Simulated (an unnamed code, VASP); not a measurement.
# W in VASP and in the unnamed code

```
W
1.0
     2.87121    0.00000    0.00000
    -1.43560    2.48654    0.00000
     0.00000    0.00000   10.20978
W
4
Direct
  0.00000 0.00000 0.00000
  0.00000 0.00000 0.50000
  0.33333 0.66667 0.25000
  0.66667 0.33333 0.75000
```

Alike in both runs: task single point; functional r2SCAN; k mesh 15 × 15 × 4; occupations fermi-dirac, width 0.1 eV; no spin polarisation.

```csv
,VASP,unnamed code
version,VASP 6.6.1,unnamed code
potentials or method,"VASP PAW PBE potentials, release 64 (W_sv)","plane waves (500 eV) with PAW, scalar-relativistic"
plane-wave cutoff (eV),520,500
valence electrons in the cell,56,56
```

```tsv
	VASP	unnamed code	unnamed code less VASP
pressure (GPa)	-26.1	-26.7	-0.60
traceless stress, the component that is largest in VASP (GPa)	3.39	3.36	-0.034
```

VASP's potentials were made for PBE, not for r2SCAN.

Spin-orbit coupling is off throughout.

Cost of the runs:

- unnamed code: 33 s of wall time on 1 thread of an Intel Xeon Platinum 8259CL (Skylake/Cascade Lake), started by `dft run input.yaml --threads 1 --pin off --max-ram 3584MiB --backend cpu --events-out ev --progress --plain --runs-dir out`.

Each time is that of a single run on a host shared with other jobs, which can slow it. A time includes anything else that the run computed. The unnamed code was a development build. These times show the scale of the cost.
